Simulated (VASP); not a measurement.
Set up this calculation in VASP 6.6.1, as the native input.

- Task: single point
- Functional: PBE
- Potentials or basis: VASP PAW PBE potentials, release 64 (Cu, Ru_pv, Rh_pv, Pt, Au)
- Cutoff: 520 eV
- k mesh: 3 × 3 × 2, shifted
- Occupations: gaussian, width 0.1 eV
- Spin: no spin polarisation
- Dipole correction: no
- Further INCAR settings: LREAL = Auto; ALGO = Fast; EDIFF = 1e-06; NBANDS = 108; ISYM = 0

The structure of Cu4RuPtRhAu lies in POSCAR:

```
Cu4RuPtRhAu
1.0
    2.6970996280     -4.6742082507     -0.0781917721
    2.6918121086      4.6711555115      0.0433621320
   -0.0557274242      0.1122866869      8.8293065131
Cu Ru Rh Pt Au
8 2 2 2 2
Direct
    0.3336265180      0.1548313629      0.1258883509
    0.8122289610      0.1502176494      0.1215170587
    0.8475117158      0.1731201918      0.6290408438
    0.8445280996      0.6770594545      0.6184104881
    0.1577470720      0.3271949577      0.8794846410
    0.6790127938      0.8471842867      0.3772455108
    0.6561962683      0.8284340636      0.8739014161
    0.1751968101      0.8486151033      0.3729998992
    0.3150263715      0.6377905119      0.1325774765
    0.6550478758      0.3231984529      0.8720964344
    0.6757750348      0.3319280543      0.3797117658
    0.1730309705      0.3514571581      0.3648956554
    0.3500112362      0.1799740330      0.6207054066
    0.3448557403      0.6737471669      0.6191536365
    0.8222382370      0.6641512582      0.1287651962
    0.1551111677      0.8265677576      0.8744554434
```

The input as run:

INCAR

```
SYSTEM = Cu4RuPtRhAu
PREC = Accurate ; ENCUT = 520
EDIFF = 1E-6 ; ISMEAR = 0
SIGMA = 0.1 ; LREAL = Auto
LASPH = .TRUE. ; NELM = 80
ALGO = Fast ; ISIF = 2
LWAVE = .FALSE. ; LCHARG = .FALSE.
GGA = PE ; NBANDS = 108
ISYM = 0
```

KPOINTS

```
Automatic mesh
0
Gamma
  3 3 2
  0 0 0.5
```

Potentials or basis: VASP PAW PBE potentials, release 64 (Cu, Ru_pv, Rh_pv, Pt, Au).

Command:

```bash
$ cat potpaw_PBE.64/Cu/POTCAR potpaw_PBE.64/Ru_pv/POTCAR potpaw_PBE.64/Rh_pv/POTCAR potpaw_PBE.64/Pt/POTCAR potpaw_PBE.64/Au/POTCAR > POTCAR
$ mpirun -np 1 vasp_std > vasp.out
```

Results of the run:

```
Pressure               : 0.2 GPa
Largest force          : 0.046 eV/Å
Band gap on the k mesh : zero (bands 94 and 95 overlap by 0.36 eV)
```

Caveat: the k points lie up to 0.45 Å⁻¹ apart; spin-orbit coupling is left out, which moves the levels of the heavy elements.

It took 7.8 min on 1 thread of Intel(R) Xeon(R) Platinum 8488C (Sapphire Rapids) (shared host), peak memory 0.42 GiB.
